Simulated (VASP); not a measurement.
Wanted: the native input for a VASP 6.6.1 run.

| Item | Value |
| --- | --- |
| Task | single point |
| Functional | r2SCAN |
| Potentials or basis | VASP PAW PBE potentials, release 64 (Ir) |
| Cutoff | 550 eV |
| k mesh | 20 × 20 × 20 |
| Occupations | gaussian, width 0.1 eV |
| Spin | no spin polarisation |
| Dipole correction | no |
| Further INCAR settings | ALGO = Normal; EDIFF = 1e-06; NBANDS = 10 |

Crystal: Ir.

```
CELL_PARAMETERS angstrom
-1.53810 1.53810 1.53810
1.53810 -1.53810 1.53810
1.53810 1.53810 -1.53810
ATOMIC_POSITIONS crystal
Ir 0.00000 0.00000 0.00000
```

This isn't the form of Ir at room conditions, which is fcc.

One way to write it, as run:

POSCAR

```
Ir
1.0
   -1.5380992567      1.5380992567      1.5380992567
    1.5380992567     -1.5380992567      1.5380992567
    1.5380992567      1.5380992567     -1.5380992567
Ir
1
Direct
    0.0000000000      0.0000000000      0.0000000000
```

INCAR.step1

```
PREC = Accurate ; ENCUT = 550
ISMEAR = 0 ; SIGMA = 0.1
LREAL = False ; LASPH = True
NELM = 120 ; NBANDS = 10
GGA = PE ; ALGO = Normal
EDIFF = 1E-5 ; LWAVE = True
LCHARG = False ; GGA_COMPAT = False
```

INCAR.step2

```
PREC = Accurate ; ENCUT = 550
EDIFF = 1E-6 ; ISMEAR = 0
SIGMA = 0.1 ; LREAL = False
LASPH = True ; NELM = 120
ALGO = Normal ; ISIF = 2
LWAVE = False ; LCHARG = True
METAGGA = R2SCAN ; LMIXTAU = True
LELF = True ; LVHAR = True
NBANDS = 10 ; ISTART = 1
GGA_COMPAT = False
```

KPOINTS

```
Automatic mesh
0
Gamma
  20 20 20
```

Potentials or basis: VASP PAW PBE potentials, release 64 (Ir).

Launch:

```sh
$ cat potpaw_PBE.64/Ir/POTCAR > POTCAR
$ cp INCAR.step1 INCAR
$ mpirun -np 1 vasp_std > vasp.out
$ cp INCAR.step2 INCAR
$ mpirun -np 1 vasp_std > vasp.out
```

Results of the run:

```
Pressure               : 6.2 GPa
Band gap on the k mesh : zero (an odd number of electrons rules out a gap without spin polarisation)
```

Caveat: the cell stands under pressure; the PAW data sets were made with another functional, which shifts forces and pressure a little; spin-orbit coupling is left out, which moves the levels of the heavy elements.

Run time: 100 s on 1 thread of Intel Xeon 8481C (shared host), peak memory 0.16 GiB.
